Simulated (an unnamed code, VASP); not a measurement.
# IrPb2: VASP beside the unnamed code

Contents of INCAR:

```
SYSTEM = IrPb2
  ALGO = Fast
  EDIFF = 1E-6
  EDIFFG = -0.01
  ENCUT = 600
  GGA = PE
  IBRION = 2
  ISIF = 3
  ISMEAR = 0
  LASPH = .TRUE.
  LCHARG = .FALSE.
  LREAL = .FALSE.
  LWAVE = .FALSE.
  NELM = 100
  NSW = 100
  PREC = Accurate
  SIGMA = 0.1
```

KPOINTS

```
k-points
0
G
  8 8 8
  0 0 0
```

Contents of POSCAR:

```
IrPb2
1.0
    0.0000000000      4.2314821635      4.2314821635
    4.2314821635      0.0000000000      4.2314821635
    4.2314821635      4.2314821635      0.0000000000
Ir Pb
2 4
Direct
    0.0000000000      0.0000000000      0.0000000000
    0.2500000000      0.2500000000      0.2500000000
    0.6250000000      0.6250000000      0.6250000000
    0.1250000000      0.6250000000      0.6250000000
    0.6250000000      0.6250000000      0.1250000000
    0.6250000000      0.1250000000      0.6250000000
```

Input for the unnamed code:

```yaml
crystal:
  lattice:
    - [0.0, 4.2314821635, 4.2314821635]
    - [4.2314821635, 0.0, 4.2314821635]
    - [4.2314821635, 4.2314821635, 0.0]
  atoms:
    - { symbol: Ir, position: [0.0, 0.0, 0.0] }
    - { symbol: Ir, position: [0.25, 0.25, 0.25] }
    - { symbol: Pb, position: [0.625, 0.625, 0.625] }
    - { symbol: Pb, position: [0.125, 0.625, 0.625] }
    - { symbol: Pb, position: [0.625, 0.625, 0.125] }
    - { symbol: Pb, position: [0.625, 0.125, 0.625] }
basis:
  ecutwfc: 420
kpoints:
  mp_grid: { grid: [8, 8, 8] }
hamiltonian:
  xc: pbe
scf:
  occupations: { method: gaussian, width: 0.1 }
output:
  forces: true
  stress: true
  eigenvalues: true
relax:
  adjacent_minimum: "off"
  f_tol: 0.01
  max_steps: 80
  cell: { stress_tol: 0.05 }
```

Alike in both runs: task relaxation of cell and atoms; functional PBE; k mesh 8 × 8 × 8; occupations gaussian, width 0.1 eV; no spin polarisation.

|  | VASP | unnamed code |
| --- | --- | --- |
| version | VASP 6.6.1 | unnamed code |
| potentials or method | VASP PAW PBE potentials, release 64 (Ir, Pb_d) | scalar-relativistic, plane waves, PAW |
| plane-wave cutoff (eV) | 600 | 420 |
| valence electrons in the cell | 74 | 90 |

```tsv
	VASP	unnamed code	unnamed code less VASP
gap on the k mesh at the Fermi level, each at its own relaxed structure (eV)	none	none	-
relaxed volume (Å³/atom)	26.31	26.32	+0.008
relaxed length of the cell vector where the two differ most in proportion (Å)	6.067	6.067	+0.0006
```

A gap of «none» marks a metal or a gap that the smearing closes. VASP's potentials hold 74 valence electrons a cell and the unnamed code's 90, so a difference there can come from the potentials and not from the codes.

Neither program's run includes spin-orbit coupling.

Run times:

- unnamed code: 80 s of wall time on 1 thread of an Arm Neoverse V1, started by `dft run input.yaml --threads 1 --pin off --max-ram 2560MiB --backend cpu --events-out ev --progress --plain --runs-dir out`.

Each time is that of a single run on a host shared with other jobs, which can slow it. The unnamed code's time covers its whole relaxation, of 5 steps. The unnamed code was a development build. These times show the scale of the cost.
